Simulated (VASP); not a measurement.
# CuO (C2/c) in VASP: settings compared, part 2 of 2

VASP 6.6.1. The steps go on from the part before.

## (5) Single point, BLYP

This run uses another cell than the first one, of 9.93 Å³/atom.

File INCAR:

```
PREC = Accurate ; ENCUT = 820
EDIFF = 1E-6 ; ISMEAR = -1
SIGMA = 0.05 ; LREAL = F
LASPH = T ; NELM = 120
ALGO = Normal ; ISIF = 2
LWAVE = F ; LCHARG = T
GGA = B5 ; ALDAX = 1.0
AGGAX = 1.0 ; AGGAC = 1.0
ALDAC = 0.0 ; LELF = T
LVHAR = T ; NBANDS = 33
GGA_COMPAT = F
```

File KPOINTS:

```
regular mesh
0
Gamma
  10 10 5
```

File POSCAR:

```
CuO
1.0
    2.3261324123     -1.6998144190      0.0000000000
    2.3261324123      1.6998144190      0.0000000000
   -0.8443223728      0.0000000000      5.0239229397
Cu O
2 2
Direct
    0.5000000000      0.0000000000      0.5000000000
    0.0000000000      0.5000000000      0.0000000000
    0.4184000000      0.5816000000      0.7500000000
    0.5816000000      0.4184000000      0.2500000000
```

Potentials or basis: VASP PAW PBE potentials, release 64 (Cu_sv_GW, O).

Command:

```console
cat potpaw_PBE.64/Cu_sv_GW/POTCAR potpaw_PBE.64/O/POTCAR > POTCAR
mpirun -np 1 vasp_std > vasp.out
```

OUTCAR:

```text
PREC = Accurate
   ENCUT = 820
   EDIFF = 1E-6
   ISMEAR = -1
   LREAL = F
   LASPH = T
   NELM = 120
   ISIF = 2
   GGA = B5

 ion  position               nearest neighbor table
   1  0.500  0.000  0.500-   3 1.94   4 1.94   4 1.95   3 1.95
   2  0.000  0.500  0.000-   4 1.94   3 1.94   4 1.95   3 1.95
   3  0.418  0.582  0.750-   2 1.94   1 1.94   2 1.95   1 1.95
   4  0.582  0.418  0.250-   1 1.94   2 1.94   2 1.95   1 1.95

  LATTYP: Found a base centered monoclinic cell.
 ALAT       =     4.6522648246
 B/A-ratio  =     0.7307470589
 C/A-ratio  =     1.0950317057
 COS(beta)  =    -0.1657361228

  Lattice vectors:

 A1 = (   2.3261324123,  -1.6998144190,   0.0000000000)
 A2 = (   2.3261324123,   1.6998144190,   0.0000000000)
 A3 = (  -0.8443223728,   0.0000000000,   5.0239229397)

Analysis of symmetry for initial positions (statically):
=====================================================================
 Subroutine PRICEL returns:
 Original cell was already a primitive cell.

 Routine SETGRP: Setting up the symmetry group for a
 base centered monoclinic supercell.

 Subroutine GETGRP returns: Found  4 space group operations
 (whereof  2 operations were pure point group operations)
 out of a pool of  4 trial point group operations.

The static configuration has the point symmetry S_2 .
 The point group associated with its full space group is C_2h.

Analysis of symmetry for dynamics (positions and initial velocities):
=====================================================================
 Subroutine PRICEL returns:
 Original cell was already a primitive cell.

 Routine SETGRP: Setting up the symmetry group for a
 base centered monoclinic supercell.

 Subroutine GETGRP returns: Found  4 space group operations
 (whereof  2 operations were pure point group operations)
[... 121 lines left out ...]
   EFERMI =   0.00;   METHOD = LEGACY
   ISMEAR =    -1;   SIGMA  =   0.05  broadening in eV -4-tet -1-fermi 0-gaus
   EFERMI_NEDOS =   21; number of points for ismear=-14 and -15
   IALGO  =     38    algorithm
   IMIX   =      4    mixing-type and parameters
     AMIX     =   0.40;   BMIX     =  1.00
     AMIX_MAG =   1.60;   BMIX_MAG =  1.00
  volume/ion in A,a.u.               =       9.93        67.03
  Fermi-wavevector in a.u.,A,eV,Ry     =   1.767510  3.340109 42.505844  3.124091
  Thomas-Fermi vector in A             =   2.834881
   LORBIT       =      0    0 simple, 1 ext, 2 COOP (PROOUT), +10 PAW based schemes
   GGA     = B5    functional components
   LHFCALC =     F    Hartree Fock is set to
   AEXX    =    0.0000 exact exchange contribution
   IVDW    =     0    specifies the selected vdW correction
   LEPSILON=     F    determine dielectric tensor
   LRPA    =     F    only Hartree local field effects (RPA)
 non-spin polarized calculation
  energy-cutoff  :      820.00
  volume of cell :       39.73
 maximum number of plane-waves:      2140
   NGX = 13   NGY = 13   NGZ = 23

 number of electron      50.0000003 magnetization

 Free energy of the ion-electron system (eV)
  ---------------------------------------------------
  ext. energy  EPLUGINS =         0.00000000
  ---------------------------------------------------
  free energy    TOTEN  =       -17.98668864 eV

  energy without entropy =      -17.96771746  energy(sigma->0) =      -17.97720305

 E-fermi :   6.3651     XC(G=0): -11.8933

 val. band max:        6.3518166076   @ k =  -0.4000   0.2000   0.4000
 cond. band min:       6.3725719421   @ k =   0.5000   0.1000   0.2000
 fundamental gap:      0.0207553344
 Fermi energy:         6.3651178535

 k-point     1 :       0.0000    0.0000    0.0000
  band No.  band energies     occupation
      1    -105.8383      2.00000
      2    -105.8377      2.00000
      3     -63.6519      2.00000
      4     -63.6517      2.00000
      5     -63.6244      2.00000
      6     -63.6144      2.00000
[... 853 lines left out ...]
     32      20.0177      0.00000
     33      21.1416      0.00000

 [... further k-points ...]

------------------------ aborting loop because EDIFF is reached ----------------------------------------

  FORCE on cell =-STRESS in cart. coord.  units (eV):
  Direction    XX          YY          ZZ          XY          YZ          ZX
  --------------------------------------------------------------------------------------
  -------------------------------------------------------------------------------------
  Total        4.0261612      3.9679796      4.1565001      0.0000000      0.0000000     -0.4652994
  in kB      162.3651582    160.0188374    167.6214040      0.0000000      0.0000000    -18.7643760
  external PRESSURE =     163.3351332 kB  Pullay stress =       0.0000000 kB

 VOLUME and BASIS-vectors are now :
 -----------------------------------------------------------------------------
  energy-cutoff  :      820.00
  volume of cell :       39.73
      direct lattice vectors                 reciprocal lattice vectors
     2.326132412 -1.699814419  0.000000000     0.214949071 -0.294149758  0.036124421
     2.326132412  1.699814419  0.000000000     0.214949071  0.294149758  0.036124421
    -0.844322373  0.000000000  5.023922940     0.000000000  0.000000000  0.199047639

 POSITION                                       TOTAL-FORCE (eV/Angst)
 -----------------------------------------------------------------------------------
      0.74091     -0.84991      2.51196         0.000000      0.000000      0.000000
      1.16307      0.84991      0.00000         0.000000      0.000000      0.000000
      1.69289      0.27741      3.76794        -0.000000     -0.127117     -0.000000
      2.11505     -0.27741      1.25598         0.000000      0.127117      0.000000
 -----------------------------------------------------------------------------------
    total drift:                                0.000000      0.000000      0.000000

  FREE ENERGIE OF THE ION-ELECTRON SYSTEM (eV)
  ---------------------------------------------------
  free  energy   TOTEN  =       -17.9866886449 eV

  energy  without entropy=      -17.9677174565  energy(sigma->0) =      -17.97720305
```

Wall time 7.8 min (1 thread of AMD EPYC 7R13 (Zen 3), shared host); peak memory 0.42 GiB.

What came out:

```yaml
Free_energy: -17.9867 eV
Pressure: 16.3 GPa
Largest_force: 0.127 eV/Å
Band_gap_on_the_k_mesh: zero (bands 25 and 26 overlap by 0.59 eV)
```

Forces in eV/Å, atoms in the order of the input:
```
Cu   0.000  0.000  0.000
Cu   0.000  0.000  0.000
O    0.000 -0.127  0.000
O    0.000  0.127  0.000
```

Levels at points of the mesh, in eV from the Fermi level:
| k point | band 21 | band 22 | band 23 | band 24 | band 25 | band 26 | band 27 | band 28 | band 29 | band 30 |
| --- | --- | --- | --- | --- | --- | --- | --- | --- | --- | --- |
| (0.00, 0.00, 0.00) | -2.53 | -2.36 | -2.29 | -1.78 | 0.20 | 0.95 | 1.92 | 6.32 | 8.28 | 13.52 |
| (0.50, 0.00, 0.00) | -2.18 | -1.71 | -1.61 | -1.51 | 0.01 | 0.25 | 4.95 | 6.53 | 7.07 | 11.34 |
| (0.50, 0.50, 0.00) | -2.28 | -2.25 | -1.69 | -1.32 | -0.73 | 1.08 | 3.48 | 7.19 | 8.58 | 10.18 |

Caveat: the cell stands under pressure; the PAW data sets were made with another functional, which shifts forces and pressure a little; semilocal functionals often make such compounds metallic where correlation or magnetic order opens a gap, which also shifts bond lengths.

## (6) The runs side by side

| level | U | cell | cutoff (eV) | gap on the mesh (eV) | pressure (GPa) | largest force (eV/Å) |
| --- | --- | --- | --- | --- | --- | --- |
| revPBE | - | a = 2.920, b = 2.920, c = 5.163 Å, angles 97.7, 97.7, 72.3°, 4 atoms | 820 | none | 5.3 | 0.27 |
| PBEsol+U | Cu d U = 4.0 eV | a = 2.900, b = 2.900, c = 5.129 Å, angles 97.7, 97.7, 72.3°, 4 atoms | 820 | none | -3.6 | 0.28 |
| r2SCAN | - | a = 2.841, b = 2.841, c = 5.024 Å, angles 97.7, 97.7, 72.3°, 4 atoms | 900 | none | 11.7 | 0.06 |
| BLYP | - | a = 2.881, b = 2.881, c = 5.094 Å, angles 97.7, 97.7, 72.3°, 4 atoms | 820 | none | 16.3 | 0.13 |

Alike in all rows: task single point; potentials or basis VASP PAW PBE potentials, release 64 (Cu_sv_GW, O); no spin polarisation; k mesh 10 × 10 × 5; smearing fermi-dirac 0.05 eV.

Caveats: the PAW data sets were made with another functional, which shifts forces and pressure a little; the cell stands under pressure (at least some runs); semilocal functionals often make such compounds metallic where correlation or magnetic order opens a gap, which also shifts bond lengths (at least some runs); the cell stands under tension (at least some runs); U without spin polarisation on a metal has little footing (at least some runs).

Total energies depend on the potentials used, so only differences within one code and one set of settings carry meaning.

The gap in the log of VASP goes by the Fermi energy; the results here count the filled bands.